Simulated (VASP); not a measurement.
# B2Pd (F-43m) in VASP: relaxation of cell and atoms with PBE

Aim: the relaxation of cell and atoms of B2Pd with PBE.

All numbers are computed with VASP 6.6.1; they aren't measurements. Logs are shortened: lines on timing, memory, paths and dates and some standing lists are left out, and cuts for length are marked.

**1. The cell of the first run**

It takes space group F-43m (No. 216, cubic). Conventional cell: a = 4.925 Å, b = 4.925 Å, c = 4.925 Å, α = 90.00°, β = 90.00°, γ = 90.00°. Within 2.8 Å of B (site symmetry -43m) lie 4 B at 2.13 Å and 6 Pd at 2.46 Å. B (site symmetry -43m) has 4 B at 2.13 Å and 4 Pd at 2.13 Å within 2.8 Å. Pd (site symmetry -43m) has 10 B at 2.13 to 2.46 Å within 2.8 Å.

The cell was generated, and may not be a known phase.

**2. Relaxation of cell and atoms, PBE**

Input file INCAR:

```
SYSTEM = B2Pd
PREC = Accurate
ENCUT = 500
EDIFF = 1E-7
ISMEAR = 0
SIGMA = 0.1
LREAL = .False.
LASPH = .True.
NELM = 120
ALGO = Normal
ISIF = 3
LWAVE = .False.
LCHARG = .False.
GGA = PE
IBRION = 2
NSW = 100
EDIFFG = -0.01
GGA_COMPAT = .False.
NELMIN = 4
```

Input file KPOINTS:

```
regular mesh
0
Gamma
  16 16 16
  0 0 0
```

Input file POSCAR:

```
B2Pd
1.0
    0.0000000000      2.4623579033      2.4623579033
    2.4623579033      0.0000000000      2.4623579033
    2.4623579033      2.4623579033      0.0000000000
B Pd
2 1
Direct
    0.2500000000      0.2500000000      0.2500000000
    0.0000000000      0.0000000000      0.0000000000
    0.7500000000      0.7500000000      0.7500000000
```

Potentials or basis: VASP PAW PBE potentials, release 64 (B, Pd).

The run is started by

```bash
cat potpaw_PBE.64/B/POTCAR potpaw_PBE.64/Pd/POTCAR > POTCAR
mpirun -np 1 vasp_std > vasp.out
```

OUTCAR:

```text
SYSTEM = B2Pd
   PREC = Accurate
   ENCUT = 500
   EDIFF = 1E-7
   ISMEAR = 0
   LREAL = .False.
   LASPH = .True.
   NELM = 120
   ISIF = 3
   GGA = PE
   IBRION = 2
   NSW = 100
   EDIFFG = -0.01
   NELMIN = 4

 ion  position               nearest neighbor table
   1  0.250  0.250  0.250-   2 2.13   2 2.13   2 2.13   2 2.13   3 2.46   3 2.46   3 2.46   3 2.46
                             3 2.46   3 2.46
   2  0.000  0.000  0.000-   3 2.13   3 2.13   3 2.13   1 2.13   3 2.13   1 2.13   1 2.13   1 2.13

   3  0.750  0.750  0.750-   2 2.13   2 2.13   2 2.13   2 2.13   1 2.46   1 2.46   1 2.46   1 2.46
                             1 2.46   1 2.46

  LATTYP: Found a face centered cubic cell.
 ALAT       =     4.9247158066

  Lattice vectors:

 A1 = (   0.0000000000,   2.4623579033,   2.4623579033)
 A2 = (   2.4623579033,   0.0000000000,   2.4623579033)
 A3 = (   2.4623579033,   2.4623579033,   0.0000000000)

Analysis of symmetry for initial positions (statically):
=====================================================================
 Subroutine PRICEL returns:
 Original cell was already a primitive cell.

 Routine SETGRP: Setting up the symmetry group for a
 face centered cubic supercell.

 Subroutine GETGRP returns: Found 24 space group operations
 (whereof 24 operations were pure point group operations)
 out of a pool of 48 trial point group operations.

The static configuration has the point symmetry T_d .

Analysis of symmetry for dynamics (positions and initial velocities):
=====================================================================
 Subroutine PRICEL returns:
 Original cell was already a primitive cell.

 Routine SETGRP: Setting up the symmetry group for a
 face centered cubic supercell.

 Subroutine GETGRP returns: Found 24 space group operations
 (whereof 24 operations were pure point group operations)
 out of a pool of 48 trial point group operations.

The dynamic configuration has the point symmetry T_d .

 Subroutine INISYM returns: Found 24 space group operations
 (whereof 24 operations are pure point group operations),
 and found     1 'primitive' translations

----------------------------------------------------------------------------------------

                                     Primitive cell

  volume of cell :      29.8596

[... 104 lines left out ...]
   EFERMI =   0.00;   METHOD = LEGACY
   ISMEAR =     0;   SIGMA  =   0.10  broadening in eV -4-tet -1-fermi 0-gaus
   EFERMI_NEDOS =   21; number of points for ismear=-14 and -15
   IALGO  =     38    algorithm
   IMIX   =      4    mixing-type and parameters
     AMIX     =   0.40;   BMIX     =  1.00
     AMIX_MAG =   1.60;   BMIX_MAG =  1.00
  volume/ion in A,a.u.               =       9.95        67.17
  Fermi-wavevector in a.u.,A,eV,Ry     =   1.329700  2.512769 24.056487  1.768102
  Thomas-Fermi vector in A             =   2.458843
   LORBIT       =      0    0 simple, 1 ext, 2 COOP (PROOUT), +10 PAW based schemes
   GGA     = PE    functional components
   LHFCALC =     F    Hartree Fock is set to
   AEXX    =    0.0000 exact exchange contribution
   IVDW    =     0    specifies the selected vdW correction
   LEPSILON=     F    determine dielectric tensor
   LRPA    =     F    only Hartree local field effects (RPA)
 conjugate gradient relaxation of ions
 non-spin polarized calculation
 Gauss-broadening in eV      SIGMA  =   0.10
  energy-cutoff  :      500.00
  volume of cell :       29.86
 maximum number of plane-waves:       775
 NGX is ok and might be reduce to    28

--------------------------------------- Ionic step        1  -------------------------------------------

 number of electron      16.0000002 magnetization

 Free energy of the ion-electron system (eV)
  ---------------------------------------------------
  ext. energy  EPLUGINS =         0.00000000
  ---------------------------------------------------
  free energy    TOTEN  =       -16.58389820 eV

  energy without entropy =      -16.57800320  energy(sigma->0) =      -16.58095070

------------------------ aborting loop because EDIFF is reached ----------------------------------------

  FORCE on cell =-STRESS in cart. coord.  units (eV):
  Direction    XX          YY          ZZ          XY          YZ          ZX
  --------------------------------------------------------------------------------------
  -------------------------------------------------------------------------------------
  Total        0.0673562      0.0673562      0.0673562      0.0000000      0.0000000      0.0000000
  in kB        3.6141359      3.6141359      3.6141359      0.0000000      0.0000000      0.0000000
  external PRESSURE =       3.6141359 kB  Pullay stress =       0.0000000 kB
[... 61 lines left out ...]
--------------------------------------- Ionic step        3  -------------------------------------------

 number of electron      16.0000001 magnetization

 Free energy of the ion-electron system (eV)
  ---------------------------------------------------
  ext. energy  EPLUGINS =         0.00000000
  ---------------------------------------------------
  free energy    TOTEN  =       -16.58395252 eV

  energy without entropy =      -16.57806420  energy(sigma->0) =      -16.58100836

 E-fermi :   9.0606     XC(G=0): -12.4306

 val. band max:        9.0605389573   @ k =   0.1875   0.1250   0.0625
 cond. band min:       9.0693963027   @ k =   0.3750   0.1875   0.0625
 fundamental gap:      0.0088573454
 Fermi energy:         9.0605976656

 k-point     1 :       0.0000    0.0000    0.0000
  band No.  band energies     occupation
      1      -4.1143      2.00000
      2       3.0927      2.00000
      3       3.0927      2.00000
      4       3.0927      2.00000
      5       4.9076      2.00000
      6       4.9076      2.00000
      7       9.5640      0.00000
      8       9.5640      0.00000
      9       9.5640      0.00000
     10      12.6749      0.00000
     11      14.7193      0.00000
     12      14.7193      0.00000
[... 331 lines left out ...]
 k-point    24 :      -0.0625    0.0625    0.0000
  band No.  band energies     occupation
      1      -3.9419      2.00000
      2       2.9423      2.00000
      3       3.1058      2.00000
      4       3.1335      2.00000
      5       4.6878      2.00000
      6       4.8626      2.00000
      7       9.2763      0.00228
      8       9.5215      0.00000
      9       9.9936      0.00000
     10      13.0399      0.00000
     11      14.4400      0.00000
     12      14.5545      0.00000

 [... further k-points ...]
[... 5 lines left out ...]
  --------------------------------------------------------------------------------------
  -------------------------------------------------------------------------------------
  Total        0.0027554      0.0027554      0.0027554      0.0000000      0.0000000      0.0000000
  in kB        0.1476045      0.1476045      0.1476045      0.0000000      0.0000000      0.0000000
  external PRESSURE =       0.1476045 kB  Pullay stress =       0.0000000 kB
[... 18 lines left out ...]
  FREE ENERGIE OF THE ION-ELECTRON SYSTEM (eV)
  ---------------------------------------------------
  free  energy   TOTEN  =       -16.5839525164 eV

  energy  without entropy=      -16.5780641959  energy(sigma->0) =      -16.58100836

 reached required accuracy - stopping structural energy minimisation
```

It took 2.1 min on 1 thread of Intel Xeon 8481C, shared host; peak memory 0.21 GiB.

What came out:

```yaml
Free_energy: -16.5840 eV
Relaxed_volume: 9.97 Å³/atom
Relaxed_cell: a = 3.484 Å, b = 3.484 Å, c = 3.484 Å, α = 60.00°, β = 60.00°, γ = 60.00°
Space_group_after_relaxing_to_0.1_Å: F-43m (No. 216)
Energy_gained_by_relaxing: 0.0 meV/atom
Ionic_steps: 3
Pressure_after_relaxing: 0.0 GPa
Band_gap_on_the_k_mesh: zero (bands 8 and 9 overlap by 3.59 eV)
```

Final structure:
```
B Pd
1.0
     0.00000    2.46369    2.46369
     2.46369    0.00000    2.46369
     2.46369    2.46369    0.00000
B Pd
2 1
Direct
  0.25000 0.25000 0.25000
  0.00000 0.00000 0.00000
  0.75000 0.75000 0.75000
```
